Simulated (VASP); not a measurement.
# LiTa36N60 (a cell with a defect) in VASP: single point with PBEsol

Aim: the single point of LiTa36N60 (a cell with a defect) with PBEsol.

All numbers are computed with VASP 6.6.1; they aren't measurements. Logs are shortened: lines on timing, memory, paths and dates and some standing lists are left out, and cuts for length are marked.

## 1. The cell of the first run

The cell holds a defect, 97 atoms: a = 11.632 Å, b = 10.924 Å, c = 10.235 Å, α = 90.00°, β = 90.00°, γ = 110.79°.

## 2. Single point, PBEsol

INCAR

```
SYSTEM = LiTa36N60
ALGO = Normal ; EDIFF = 1E-6
ENCUT = 650 ; GGA = PS
GGA_COMPAT = .False. ; ISIF = 2
ISMEAR = -1 ; LASPH = .True.
LCHARG = .True. ; LELF = .True.
LREAL = Auto ; LVHAR = .True.
LWAVE = .False. ; NBANDS = 404
NELECT = 698.0 ; NELM = 120
PREC = Accurate ; SIGMA = 0.01
```

KPOINTS

```
k-points
0
Gamma
  1 1 1
  0 0 0
```

POSCAR

```
LiTa36N60
1.0
  -11.6322319500      0.0000000000      0.0000000000
    3.8774106500    -10.2124065000      0.0000000000
    0.0000000000      0.0000000000     10.2351147900
Ta N Li
36 60 1
Direct
    0.0657922769      0.1972728955      0.2500055009
    0.2888669530      0.3663092534      0.4392668858
    0.0452048404      0.1356220006      0.5588938783
    0.0452052625      0.1355887077      0.9410771836
    0.2670835335      0.3026884995      0.7500050715
    0.2888162553      0.3663358876      0.0606574536
    0.0657821614      0.6989606221      0.2499930927
    0.2889735905      0.8669625519      0.4394735274
    0.0451195950      0.6348849314      0.5590683756
    0.0451586750      0.6348946255      0.9409869061
    0.2675281692      0.8033375875      0.7500363364
    0.2890222365      0.8669439471      0.0606914542
    0.3988721967      0.1979980918      0.2499967077
    0.6217779258      0.3664381162      0.4393669336
    0.3776845766      0.1346988097      0.5606644496
    0.3776438702      0.1346463245      0.9392824797
    0.6006854508      0.3029425043      0.7500718026
    0.6217334422      0.3664209802      0.0606727929
    0.3989429206      0.6984863950      0.2500208403
    0.6220083901      0.8659949053      0.4398525168
    0.3762772607      0.6337286907      0.5596038850
    0.3763555035      0.6337839176      0.9404642935
    0.5971990270      0.7986867738      0.7499677490
    0.6220635098      0.8660480759      0.0601410939
    0.7312518238      0.1970541419      0.2499532299
    0.9553140964      0.3667045569      0.4388067054
    0.7106881705      0.1356419763      0.5588481534
    0.7107344695      0.1356537267      0.9410427922
    0.9351817499      0.3061757285      0.7500292041
    0.9553130579      0.3666924148      0.0611974573
    0.7321870050      0.6983028927      0.2500375475
    0.9544713681      0.8660205604      0.4397656589
    0.7105995842      0.6341487680      0.5601481876
    0.7105979337      0.6341603225      0.9399619054
    0.9341844327      0.7984439319      0.7500463021
    0.9544572474      0.8660073412      0.0603162752
    0.0181797101      0.0467506851      0.3814273782
    0.2295938138      0.1905744743      0.5743750921
    0.1025217374      0.3089364882      0.4259262441
    0.2295674607      0.1905578279      0.9257147765
    0.0793636805      0.2399585250      0.7500369226
    0.1025243132      0.3089540159      0.0741792364
    0.0180799403      0.0467523497      0.1185521633
    0.3179909201      0.4532207957      0.8816095555
    0.2535615823      0.2615338510      0.2500783872
    0.3174154441      0.4532114933      0.6184288237
    0.0139816761      0.5470336497      0.3804706718
    0.2296252370      0.6910307575      0.5739601480
    0.1026944546      0.8096820274      0.4262236516
    0.2296263703      0.6910240990      0.9260263509
    0.0804402833      0.7398184747      0.7499956920
    0.1027204873      0.8097069971      0.0737440679
    0.0137262793      0.5470501982      0.1195736467
    0.3180210522      0.9533678472      0.8815109733
    0.2531805525      0.7608489733      0.2499560633
    0.3180759030      0.9533869417      0.6185164632
    0.3481011511      0.0477107918      0.3812201504
    0.5628203528      0.1906612315      0.5746834423
    0.4366005899      0.3100740261      0.4260693787
    0.5628282727      0.1907136188      0.9254180529
    0.4126026347      0.2396587915      0.7500506010
    0.4365672779      0.3101082003      0.0740550561
    0.3482630500      0.0477394824      0.1188017941
    0.6511324113      0.4535421695      0.8813322747
    0.5869624869      0.2618563999      0.2500237714
    0.6511519550      0.4535309087      0.6186799201
    0.3482818645      0.5475745604      0.3809602608
    0.5625489375      0.6910533771      0.5745299511
    0.4368772479      0.8104492315      0.4259564342
    0.5625551777      0.6910630712      0.9254584042
    0.4119304486      0.7405773556      0.7500066348
    0.4369323089      0.8104305288      0.0740009287
    0.3476659184      0.5475650622      0.1190545514
    0.6630326610      0.9539553679      0.8794115342
    0.5873719723      0.7622803695      0.2500149781
    0.6629244981      0.9539359797      0.6206213736
    0.6774400886      0.0468661329      0.3815264489
    0.8954634753      0.1884643938      0.5769761377
    0.7697527313      0.3088984952      0.4262703535
    0.8955217255      0.1885916899      0.9231747952
    0.7466714341      0.2405541730      0.7500637909
    0.7697376110      0.3089114206      0.0737786547
    0.6773417246      0.0468699518      0.1184870932
    0.9859984568      0.4535319858      0.8825961589
    0.9191954447      0.2589972305      0.2500139034
    0.9856724643      0.4535079954      0.6174323522
    0.6819302631      0.5475679998      0.3813706128
    0.8965979555      0.6909808183      0.5746250160
    0.7696105955      0.8094332124      0.4256065603
    0.8965735599      0.6909488963      0.9253546437
    0.7468039064      0.7420924735      0.7499919793
    0.7696052012      0.8094175452      0.0743767916
    0.6819265793      0.5475711332      0.1186757574
    0.9733561655      0.9539602639      0.8792637098
    0.9201631929      0.7624775806      0.2499945582
    0.9733210960      0.9539773020      0.6207533702
    0.8327005647      0.0001411029      0.7496395651
```

Potentials or basis: VASP PAW PBE potentials, release 64 (Ta_pv, N, Li_sv).

Command:

```bash
> cat potpaw_PBE.64/Ta_pv/POTCAR potpaw_PBE.64/N/POTCAR potpaw_PBE.64/Li_sv/POTCAR > POTCAR
> mpirun -np 1 vasp_gam > vasp.out
```

OUTCAR:

```text
SYSTEM = LiTa36N60
   EDIFF = 1E-6
   ENCUT = 650
   GGA = PS
   ISIF = 2
   ISMEAR = -1
   LASPH = .True.
   LREAL = Auto
   NELECT = 698.0
   NELM = 120
   PREC = Accurate

 ion  position               nearest neighbor table
   1  0.066  0.197  0.250-  37 2.04  43 2.04  45 2.04  85 2.04  42 2.13  39 2.13   3 3.22   4 3.22
                             2 3.24   6 3.24  30 3.24  26 3.24
   2  0.289  0.366  0.439-  67 1.95  59 2.02  39 2.04  46 2.04  45 2.21  38 2.27  21 3.00  13 3.23
                             1 3.24   5 3.25   3 3.29  15 3.30
   3  0.045  0.136  0.559-  96 1.96  38 2.02  78 2.03  37 2.03  41 2.23  39 2.23  32 3.01  97 3.08
                             1 3.22   5 3.24  29 3.26   2 3.29  26 3.29
   4  0.045  0.136  0.941-  94 1.96  40 2.02  80 2.03  43 2.03  41 2.23  42 2.23  36 3.01  97 3.09
                             1 3.22   5 3.24  29 3.26   6 3.29  30 3.29
   5  0.267  0.303  0.750-  61 2.04  41 2.04  46 2.04  44 2.04  38 2.13  40 2.13  16 3.23  15 3.23
                             4 3.24   3 3.24   6 3.25   2 3.25
   6  0.289  0.366  0.061-  73 1.94  62 2.02  42 2.04  44 2.04  45 2.21  40 2.26  22 3.00  13 3.23
                             1 3.24   5 3.25   4 3.29  16 3.30
   7  0.066  0.699  0.250-  55 2.04  95 2.05  53 2.05  47 2.05  49 2.13  52 2.13  10 3.23   9 3.23
                            36 3.23  32 3.23  12 3.24   8 3.24
   8  0.289  0.867  0.439-  57 1.94  69 2.03  56 2.03  49 2.04  55 2.22  48 2.26  15 3.00  19 3.23
                             7 3.24  11 3.24   9 3.30  21 3.30
   9  0.045  0.635  0.559-  86 1.95  48 2.02  88 2.03  47 2.04  51 2.23  49 2.24  26 3.00  35 3.21
[... 100 lines left out ...]
  82  0.770  0.309  0.074-  30 2.03  18 2.04  25 2.13  28 2.23
  83  0.677  0.047  0.118-  24 1.94  28 2.03  25 2.04
  84  0.986  0.454  0.883-  10 1.95  29 2.03  30 2.03
  85  0.919  0.259  0.250-   1 2.04  25 2.05  26 2.22  30 2.22
  86  0.986  0.454  0.617-   9 1.95  29 2.03  26 2.03
  87  0.682  0.548  0.381-  14 1.94  33 2.03  31 2.04
  88  0.897  0.691  0.575-  33 2.03   9 2.03  35 2.10  32 2.26
  89  0.770  0.809  0.426-  32 2.02  20 2.03  31 2.13  33 2.26
  90  0.897  0.691  0.925-  34 2.03  10 2.03  35 2.10  36 2.26
  91  0.747  0.742  0.750-  23 2.04  35 2.04  33 2.23  34 2.24
  92  0.770  0.809  0.074-  36 2.02  24 2.03  31 2.13  34 2.26
  93  0.682  0.548  0.119-  18 1.94  34 2.03  31 2.04
  94  0.973  0.954  0.879-   4 1.96  36 2.06  35 2.07
  95  0.920  0.762  0.250-  31 2.05   7 2.05  36 2.21  32 2.21
  96  0.973  0.954  0.621-   3 1.96  32 2.06  35 2.07
  97  0.833  0.000  0.750-  23 2.84  35 2.85  27 3.08   3 3.08  28 3.09   4 3.09

  Warning from LATTYP: Monoclinic adjustment (A1->A3, A2->A1, A3->A2)!
  LATTYP: Found a simple monoclinic cell.
 ALAT       =    10.9237154792
 B/A-ratio  =     0.9369627770
 C/A-ratio  =     1.0648603923
 COS(beta)  =    -0.3549534641

  Lattice vectors:

 A1 = (   3.8774106500, -10.2124065000,   0.0000000000)
 A2 = (   0.0000000000,   0.0000000000,  10.2351147900)
 A3 = ( -11.6322319500,   0.0000000000,   0.0000000000)

Analysis of symmetry for initial positions (statically):
=====================================================================
 Subroutine PRICEL returns:
 Original cell was already a primitive cell.

 Routine SETGRP: Setting up the symmetry group for a
 simple monoclinic supercell.

 Subroutine GETGRP returns: Found  1 space group operations
 (whereof  1 operations were pure point group operations)
 out of a pool of  4 trial point group operations.

The static configuration has the point symmetry C_1 .

[... 249 lines left out ...]
   dimension x,y,z NGXF=   196 NGYF=  192 NGZF=  180
   ions per type =              36  60   1
   NGX,Y,Z   is equivalent  to a cutoff of  14.01, 14.61, 14.62 a.u.
   NGXF,Y,Z  is equivalent  to a cutoff of  28.01, 29.22, 29.24 a.u.
 SYSTEM =  LiTa36N60
   PREC   = accura    normal or accurate (medium, high low for compatibility)
   ISTART =      0    job   : 0-new  1-cont  2-samecut
   ICHARG =      2    charge: 1-file 2-atom 10-const
   ISPIN  =      1    spin polarized calculation?
   LNONCOLLINEAR =      F non collinear calculations
   LSORBIT =      F    spin-orbit coupling
   LASPH  =      T    aspherical Exc in radial PAW
   ENCUT  =  650.0 eV  47.77 Ry    6.91 a.u.  24.18 22.71 21.28*2*pi/ulx,y,z
   NELM   =    120;   NELMIN=  2; NELMDL= -5     # of ELM steps
   EDIFF  = 0.1E-05   stopping-criterion for ELM
   LREAL  =      T    real-space projection
   EDIFFG = 0.1E-04   stopping-criterion for IOM
   NSW    =      0    number of steps for IOM
   IBRION =     -1    ionic relax: 0-MD 1-quasi-New 2-CG
   NFREE  =      0    steps in history (QN), initial steepest desc. (CG)
   ISIF   =      2    stress and relaxation
   ISYM   =      2    0-nonsym 1-usesym 2-fastsym
   POTIM  = 0.5000    time-step for ionic-motion
   TEBEG  =    0.0;   TEEND  =   0.0 temperature during run
   PSTRESS=    0.0 pullay stress
   NELECT =     698.0000    total number of electrons
   NUPDOWN=      -1.0000    fix difference up-down
   EMIN   =  10.00;   EMAX   =-10.00  energy-range for DOS
   EFERMI =   0.00;   METHOD = LEGACY
   ISMEAR =    -1;   SIGMA  =   0.01  broadening in eV -4-tet -1-fermi 0-gaus
   EFERMI_NEDOS =   21; number of points for ismear=-14 and -15
   IALGO  =     38    algorithm
   IMIX   =      4    mixing-type and parameters
     AMIX     =   0.40;   BMIX     =  1.00
     AMIX_MAG =   1.60;   BMIX_MAG =  1.00
  volume/ion in A,a.u.               =      12.53        84.59
  Fermi-wavevector in a.u.,A,eV,Ry     =   1.360605  2.571170 25.187725  1.851246
  Thomas-Fermi vector in A             =   2.487253
   LORBIT       =      0    0 simple, 1 ext, 2 COOP (PROOUT), +10 PAW based schemes
   GGA     = PS    functional components
   LHFCALC =     F    Hartree Fock is set to
   AEXX    =    0.0000 exact exchange contribution
   IVDW    =     0    specifies the selected vdW correction
   LEPSILON=     F    determine dielectric tensor
   LRPA    =     F    only Hartree local field effects (RPA)
 non-spin polarized calculation
  energy-cutoff  :      650.00
  volume of cell :     1215.86
 maximum number of plane-waves:     22884
 NGX is ok and might be reduce to    98

 number of electron     698.0000005 magnetization

 Free energy of the ion-electron system (eV)
  ---------------------------------------------------
  ext. energy  EPLUGINS =         0.00000000
  ---------------------------------------------------
  free energy    TOTEN  =     -1084.08147637 eV

  energy without entropy =    -1084.08147637  energy(sigma->0) =    -1084.08147637

 E-fermi :   4.2003     XC(G=0): -11.4867

 val. band max:        3.8616297735   @ k =   0.0000   0.0000   0.0000
 cond. band min:       5.0641164412   @ k =   0.0000   0.0000   0.0000
 fundamental gap:      1.2024866677
 Fermi energy:         4.2003236809

 k-point     1 :       0.0000    0.0000    0.0000
  band No.  band energies     occupation
      1     -40.4541      2.00000
      2     -30.9480      2.00000
      3     -30.9406      2.00000
      4     -30.9387      2.00000
      5     -30.9292      2.00000
      6     -30.9252      2.00000
[... 353 lines left out ...]
    360       6.0786      0.00000
    361       6.1140      0.00000
 [bands above 361 left out]

------------------------ aborting loop because EDIFF is reached ----------------------------------------

  FORCE on cell =-STRESS in cart. coord.  units (eV):
  Direction    XX          YY          ZZ          XY          YZ          ZX
  --------------------------------------------------------------------------------------
  -------------------------------------------------------------------------------------
  Total       18.6212916     -7.9770188     -2.4392804     -0.8275556     -0.0002739     -0.0354142
  in kB       24.5378506    -10.5115639     -3.2143151     -1.0904955     -0.0003609     -0.0466663
  external PRESSURE =       3.6039906 kB  Pullay stress =       0.0000000 kB

 VOLUME and BASIS-vectors are now :
 -----------------------------------------------------------------------------
  energy-cutoff  :      650.00
  volume of cell :     1215.86
      direct lattice vectors                 reciprocal lattice vectors
   -11.632231950  0.000000000  0.000000000    -0.085968024 -0.032640038  0.000000000
     3.877410650-10.212406500  0.000000000     0.000000000 -0.097920113  0.000000000
     0.000000000  0.000000000 10.235114790     0.000000000  0.000000000  0.097702861

 POSITION                                       TOTAL-FORCE (eV/Angst)
 -----------------------------------------------------------------------------------
     -0.00040     -2.01463      2.55883         0.006367     -0.012735      0.002446
     -1.93984     -3.74090      4.49595         0.006564      0.031754     -0.006560
      0.00003     -1.38503      5.72034         0.006493     -0.022226      0.013259
     -0.00010     -1.38469      9.63203         0.013063     -0.020296     -0.013623
     -1.93313     -3.09118      7.67639         0.006651      0.006338      0.000774
     -1.93914     -3.74117      0.62084         0.003880      0.033870      0.012321
[... 89 lines left out ...]
     -7.62293     -9.74240      6.35348         0.008546      0.014284      0.055981
     -9.68562     -0.00144      7.67265        -0.004283     -0.000441      0.000667
 -----------------------------------------------------------------------------------
    total drift:                               -0.007511     -0.030002     -0.000341

  FREE ENERGIE OF THE ION-ELECTRON SYSTEM (eV)
  ---------------------------------------------------
  free  energy   TOTEN  =     -1084.0814763653 eV

  energy  without entropy=    -1084.0814763653  energy(sigma->0) =    -1084.08147637
```

Wall time 53 min (1 thread of Intel Xeon 8259CL, shared host); peak memory 1.6 GiB.

What came out:

| Quantity | Value |
| --- | --- |
| Free energy | -1084.0815 eV |
| Largest force | 0.066 eV/Å |

Forces in eV/Å, atoms in the order of the input:
```
Ta   0.006 -0.013  0.002
Ta   0.007  0.032 -0.007
Ta   0.006 -0.022  0.013
Ta   0.013 -0.020 -0.014
Ta   0.007  0.006  0.001
Ta   0.004  0.034  0.012
Ta  -0.001 -0.017 -0.001
Ta   0.000  0.029 -0.012
Ta   0.003 -0.043  0.012
Ta   0.005 -0.045 -0.013
Ta   0.007  0.014 -0.001
Ta   0.005  0.026  0.004
Ta  -0.005 -0.018  0.001
Ta  -0.005  0.030 -0.016
Ta   0.007 -0.035  0.012
Ta   0.003 -0.040 -0.008
Ta  -0.006  0.003 -0.003
Ta  -0.002  0.032  0.015
Ta  -0.005 -0.017 -0.001
Ta   0.000  0.034  0.001
Ta  -0.004 -0.036  0.009
Ta  -0.002 -0.032 -0.010
Ta   0.001 -0.002  0.002
Ta   0.002  0.036 -0.001
Ta  -0.006 -0.016  0.003
Ta  -0.006  0.033 -0.006
Ta  -0.002 -0.027  0.014
Ta   0.001 -0.026 -0.007
Ta   0.000  0.017 -0.001
Ta  -0.001  0.033  0.009
Ta   0.001 -0.014 -0.001
Ta  -0.004  0.035 -0.006
Ta   0.002 -0.032  0.014
Ta   0.003 -0.031 -0.020
Ta  -0.004 -0.009 -0.002
Ta  -0.007  0.034  0.003
N   -0.001 -0.014 -0.054
N   -0.001  0.021 -0.012
N   -0.002 -0.023  0.006
N   -0.002  0.020  0.010
N   -0.002 -0.003 -0.001
N   -0.007 -0.023 -0.011
N   -0.002 -0.017  0.061
N   -0.001  0.019 -0.061
N   -0.003 -0.002 -0.003
N   -0.005  0.021  0.058
N    0.001 -0.014 -0.062
N    0.002  0.021 -0.006
N   -0.004 -0.018  0.014
N   -0.001  0.019  0.007
N   -0.005  0.008  0.001
N   -0.003 -0.018 -0.012
N   -0.001 -0.011  0.058
N   -0.002  0.020 -0.051
N    0.002  0.004  0.002
N   -0.002  0.019  0.054
N    0.004 -0.016 -0.057
N   -0.001  0.024 -0.012
N   -0.003 -0.017  0.009
N    0.000  0.028  0.013
N   -0.004  0.002 -0.002
N   -0.006 -0.019 -0.010
N    0.006 -0.012  0.056
N   -0.002  0.016 -0.057
N    0.004  0.000  0.000
N   -0.002  0.020  0.063
N    0.003 -0.012 -0.055
N    0.004  0.023 -0.017
N   -0.001 -0.022  0.010
N    0.001  0.022  0.018
N    0.003  0.005 -0.001
N    0.002 -0.020 -0.008
N   -0.002 -0.014  0.058
N   -0.013  0.015 -0.055
N    0.002  0.004 -0.001
N   -0.013  0.012  0.051
N    0.006 -0.012 -0.060
N   -0.004  0.025 -0.006
N    0.004 -0.021  0.007
N   -0.002  0.026  0.005
N    0.006 -0.006 -0.001
N    0.000 -0.024 -0.009
N    0.004 -0.017  0.057
N    0.000  0.015 -0.050
N    0.002  0.005  0.000
N   -0.002  0.016  0.050
N    0.004 -0.019 -0.058
N    0.002  0.021 -0.015
N   -0.002 -0.022  0.006
N   -0.001  0.022  0.017
N   -0.002 -0.006  0.000
N   -0.002 -0.021 -0.002
N    0.004 -0.016  0.057
N    0.008  0.015 -0.057
N    0.000 -0.001  0.000
N    0.009  0.014  0.056
Li  -0.004  0.000  0.001
```

Levels at points of the mesh, in eV from the Fermi level:
```csv
k point,band 345,band 346,band 347,band 348,band 349,band 350,band 351,band 352,band 353,band 354
"(0.00, 0.00, 0.00)",-0.61,-0.58,-0.56,-0.53,-0.34,0.86,1.13,1.42,1.48,1.52
```

Caveat: the k points lie up to 0.62 Å⁻¹ apart; the cell carries a net charge on a neutralising background, which shifts energy and pressure; the cell is charged against a uniform background, so pressure and absolute levels hang on convention; the PAW data sets were made with another functional, which shifts forces and pressure a little; spin-orbit coupling is left out, which moves the levels of the heavy elements.
